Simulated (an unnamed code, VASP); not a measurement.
## CoP: VASP beside the unnamed code

```xyz
4
Lattice="2.6984 2.6984 0.0000 -2.6984 2.6984 0.0000 0.0000 0.0000 5.3968" Properties=species:S:1:pos:R:3 pbc="T T T"
Co    0.0000    0.0000    0.0000
Co    0.0000    2.6984    2.6984
P     1.3492    1.3492    1.3492
P    -1.3492    1.3492    4.0476
```

Alike in both runs: task single point; functional LDA; k mesh 6 × 6 × 5; collinear spin; Hubbard terms Co d U = 1.94 eV.

```csv
,VASP,unnamed code
version,VASP 6.6.1,unnamed code
potentials or method,"VASP PAW LDA potentials, release 64 (Co, P), cutoff 600 eV",PAW plane waves
occupations,"fermi-dirac, width 0.1 eV",fermi-dirac
valence electrons in the cell,28,44
```

The unnamed code gave:

- pressure (GPa): -22.7
- net moment per atom (μB): 0.42
- size of the moment on the site where the two differ most (μB): 0.95

Problem. Estimate VASP's values.

Solution. Pressure (GPa): -23.4; net moment per atom (μB): 0.38; size of the moment on the site where the two differ most (μB): 0.87.

LDA's correlation is that of Perdew and Zunger in VASP and of Perdew and Wang (1992) in the unnamed code. Site moments also hang on the region over which each program counts them. The programs project onto different local orbitals, so the same U acts differently, and such runs can settle in different states. VASP's potentials hold 28 valence electrons a cell and the unnamed code's 44, so a difference there can come from the potentials and not from the codes. The unnamed code's warnings: filled band counts differ across k points.
